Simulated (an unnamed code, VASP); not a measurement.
# Two plane-wave programs on Ta2NbO2

Contents of INCAR:

```
SYSTEM = Ta2NbO2
ALGO = Normal
EDIFF = 1E-6
EDIFFG = -0.04
ENCUT = 600
GGA = PE
IBRION = 2
ISIF = 3
ISMEAR = 0
LASPH = .True.
LCHARG = .False.
LREAL = .False.
LWAVE = .False.
NELM = 60
NSW = 90
PREC = Accurate
SIGMA = 0.1
```

Contents of KPOINTS:

```
k-points
0
Gamma
  4 4 6
  0 0 0
```

File POSCAR:

```
Ta2NbO2
1.0
    4.7002540600      0.0000000000      0.0000000000
    0.0000000000      4.7002540600      0.0000000000
    0.0000000000      0.0000000000      3.1937455900
Ta Nb O
2 1 2
Direct
    0.0000000000      0.5000000000      0.0000000000
    0.5000000000      0.0000000000      0.0000000000
    0.5000000000      0.5000000000      0.0000000000
    0.0000000000      0.5000000000      0.5000000000
    0.5000000000      0.0000000000      0.5000000000
```

Input for the unnamed code:

```yaml
crystal:
  lattice:
    - [4.70025406, 0.0, 0.0]
    - [0.0, 4.70025406, 0.0]
    - [0.0, 0.0, 3.19374559]
  atoms:
    - { symbol: Ta, position: [0.0, 0.5, 0.0] }
    - { symbol: Ta, position: [0.5, 0.0, 0.0] }
    - { symbol: Nb, position: [0.5, 0.5, 0.0] }
    - { symbol: O, position: [0.0, 0.5, 0.5] }
    - { symbol: O, position: [0.5, 0.0, 0.5] }
basis:
  ecutwfc: 420
kpoints:
  mp_grid: { grid: [4, 4, 6] }
hamiltonian:
  xc: pbe
scf:
  occupations: { method: gaussian, width: 0.1 }
  lower_state_search: "off"
output:
  forces: true
  stress: true
  eigenvalues: true
relax:
  adjacent_minimum: "off"
  f_tol: 0.04
  max_steps: 70
  cell: { stress_tol: 0.4 }
```

Alike in both runs: task relaxation of cell and atoms; functional PBE; k mesh 4 × 4 × 6; occupations gaussian, width 0.1 eV; no spin polarisation.

```csv
,VASP,unnamed code
version,VASP 6.6.1,unnamed code
potentials or method,"VASP PAW PBE potentials, release 64 (Ta_pv, Nb_sv, O), cutoff 600 eV","scalar-relativistic, plane waves, PAW"
valence electrons in the cell,47,51
```

|  | VASP | unnamed code | unnamed code less VASP |
| --- | --- | --- | --- |
| gap on the k mesh at the Fermi level, each at its own relaxed structure (eV) | none | none | - |
| relaxed volume (Å³/atom) | 20.77 | 20.81 | +0.034 |
| relaxed cell length with the largest relative difference (Å) | 5.159 | 5.162 | +0.0034 |

A gap of «none» marks a metal or a gap that the smearing closes. VASP's potentials hold 47 valence electrons a cell and the unnamed code's 51, so a difference there can come from the potentials and not from the codes.

Neither program's run includes spin-orbit coupling. Noted on VASP's run: the volume moved by over 15 %.

Run times:

|  | unnamed code | VASP |
| --- | --- | --- |
| wall time | 38 s | not given |
| run on | 1 thread | 1 core |
| processor | Intel Xeon Platinum 8223CL (Skylake/Cascade Lake) | Intel Xeon 6975P-C (Granite Rapids) |
| launch command | `dft run input.yaml --threads 1 --pin off --max-ram 2560MiB --backend cpu --events-out ev --progress --plain --runs-dir out` | `mpirun -np 1 vasp_std > vasp.out` |

Each run was timed once on a shared host, so it is rough. The unnamed code's time covers its whole relaxation, of 10 steps. The unnamed code was a development build. These times show the scale of the cost.
